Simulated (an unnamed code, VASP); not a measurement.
**Fe in VASP and in the unnamed code**

Contents of POSCAR:

```
Fe
1.0
    4.1699572726      0.0000000000      0.0000000000
    0.0000000000      3.8034093599      0.0000000000
    0.0000000000      0.0000000000     17.2038000000
Fe
4
Direct
   -0.0004535189      0.7500000000      0.4644312039
    0.5004535189      0.2500000000      0.4644312039
    0.4995485158      0.7500000000      0.5355687961
    1.0004514842      0.2500000000      0.5355687961
```

Contents of INCAR.step1:

```
  ALGO = Normal
  DIPOL = 0.5 0.5 0.500
  EDIFF = 1E-4
  ENCUT = 520
  GGA = PE
  IDIPOL = 3
  ISMEAR = -1
  ISPIN = 2
  LASPH = True
  LCHARG = False
  LDIPOL = True
  LMAXMIX = 4
  LREAL = False
  LWAVE = True
  MAGMOM = 2.5 2.5 2.5 2.5
  NBANDS = 28
  NELM = 150
  PREC = Accurate
  SIGMA = 0.05
```

Contents of INCAR.step2:

```
  ALGO = Normal
  DIPOL = 0.5 0.5 0.500
  EDIFF = 1E-6
  ENCUT = 520
  IDIPOL = 3
  ISIF = 2
  ISMEAR = -1
  ISPIN = 2
  ISTART = 1
  LASPH = True
  LCHARG = False
  LDIPOL = True
  LMAXMIX = 4
  LMIXTAU = True
  LORBIT = 11
  LREAL = False
  LWAVE = False
  MAGMOM = 2.5 2.5 2.5 2.5
  METAGGA = R2SCAN
  NBANDS = 28
  NELM = 150
  PREC = Accurate
  SIGMA = 0.05
```

Contents of KPOINTS:

```
k-points
0
Gamma
  8 9 1
```

Input for the unnamed code:

```yaml
crystal:
  lattice:
    - [4.1699572726, 0.0, 0.0]
    - [0.0, 3.8034093599, 0.0]
    - [0.0, 0.0, 17.2038]
  atoms:
    - { symbol: Fe, position: [-0.0004535189, 0.75, 0.4644312039], spin: 2.5 }
    - { symbol: Fe, position: [0.5004535189, 0.25, 0.4644312039], spin: 2.5 }
    - { symbol: Fe, position: [0.4995485158, 0.75, 0.5355687961], spin: 2.5 }
    - { symbol: Fe, position: [1.0004514842, 0.25, 0.5355687961], spin: 2.5 }
  periodic: [true, true, false]
magnetization:
  spin_polarized: true
kpoints:
  mp_grid: { grid: [8, 9, 1] }
scf:
  occupations: { method: fermi_dirac, width: 0.05 }
  convergence: { dr2_threshold: 1.0e-08 }
hamiltonian:
  xc: r2scan
  pseudopotentials: { kind: paw }
output:
  forces: true
  stress: true
  eigenvalues: true
basis:
  ecutwfc: "700 eV"
```

Alike in both runs: task single point; functional r2SCAN; k mesh 8 × 9 × 1; occupations fermi-dirac, width 0.05 eV; collinear spin.

```csv
,VASP,unnamed code
version,VASP 6.6.1,unnamed code
potentials or method,"VASP PAW PBE potentials, release 64 (Fe), cutoff 520 eV","PAW with the unnamed code's default frozen-core files, scalar-relativistic"
valence electrons in the cell,32,64
```

|  | VASP | unnamed code | unnamed code less VASP |
| --- | --- | --- | --- |
| gap on the k mesh at the Fermi level (eV) | none | none | - |
| rms of the force components (eV/Å) | 0.650 | 0.693 | +0.0429 |
| net moment per atom (μB) | 3.00 | 3.02 | +0.016 |
| size of the moment on the site where the two differ most (μB) | 2.91 | 2.91 | +0.005 |

VASP's potentials were made for PBE, not for r2SCAN. Site moments also hang on the region over which each program counts them. Atom by atom the forces differ by 0.043 eV/Å (rms over components). A gap of «none» marks a metal or a gap that the smearing closes. With one functional, cell and mesh, what is left measures potentials, basis and numerics. VASP's potentials hold 32 valence electrons a cell and the unnamed code's 64, so a difference there can come from the potentials and not from the codes. The unnamed code's warnings: slab cell height set, stability check not made, stress scf threshold loose, structure snapped to symmetry.

Time and hardware:

- unnamed code: 178 s of wall time on 2 threads of an Intel Xeon Platinum 8488C (Sapphire Rapids), started by `dft run input.yaml --threads 2 --pin off --max-ram 6144MiB --backend cpu --events-out ev --progress --plain --runs-dir out`.

Each run was timed once on a host shared with other jobs, which can slow it. A time includes anything else that the run computed. The unnamed code was a development build. These times show the scale of the cost.
